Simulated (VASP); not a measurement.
## P: single point with PBEsol

The system is P.

```xyz
4
Lattice="1.6615 -5.0820 0.0000 1.6615 5.0820 0.0000 0.0000 0.0000 4.1169" Properties=species:S:1:pos:R:3 pbc="T T T"
P     1.6615   -3.9951    0.2870
P     1.6615   -1.0869    2.3454
P     1.6615    3.9951    3.8299
P     1.6615    1.0869    1.7715
```

```
Program             : VASP 6.6.1
Task                : single point
Functional          : PBEsol
Potentials or basis : VASP PAW PBE potentials, release 64 (P)
Cutoff              : 520 eV
k mesh              : 14 × 14 × 10
Occupations         : gaussian, width 0.1 eV
Spin                : no spin polarisation
```

| Item | Value |
| --- | --- |
| Pressure | 0.7 GPa |
| Largest force | 0.034 eV/Å |
| Band gap on the k mesh | zero (bands 10 and 11 overlap by 0.33 eV) |

Forces on the atoms (eV/Å):
```
P    0.000 -0.025  0.023
P    0.000  0.025  0.023
P    0.000  0.025 -0.023
P    0.000 -0.025 -0.023
```

Stress tensor (GPa, compression positive):
```
0.77 0.00 0.00
0.00 0.66 0.00
0.00 0.00 0.74
```

Levels at points of the mesh, in eV from the Fermi level:
```
           k point  band 7  band 8  band 9  band 10  band 11  band 12  band 13  band 14
(0.00, 0.00, 0.00)   -4.08   -2.86   -2.65    -1.33     1.11     1.22     1.89     3.57
(0.50, 0.00, 0.00)   -3.16   -3.16   -2.63    -2.63     0.72     0.72     1.09     1.09
(0.50, 0.50, 0.00)   -4.38   -2.10   -1.89    -0.49     0.45     0.70     2.51     3.26
(0.00, 0.00, 0.50)   -3.03   -3.03   -0.76    -0.76     1.49     1.49     2.13     2.13
(0.50, 0.00, 0.50)   -5.79   -5.79   -2.12    -2.12     1.55     1.55     4.97     4.97
(0.50, 0.50, 0.50)   -2.38   -2.38   -1.15    -1.15     1.28     1.28     2.74     2.74
```

Wall time 2.8 min on 1 thread of Intel(R) Xeon(R) 6975P-C (Granite Rapids) (shared host), peak memory 0.42 GiB.

Caveat: the PAW data sets were made with another functional, which shifts forces and pressure a little.
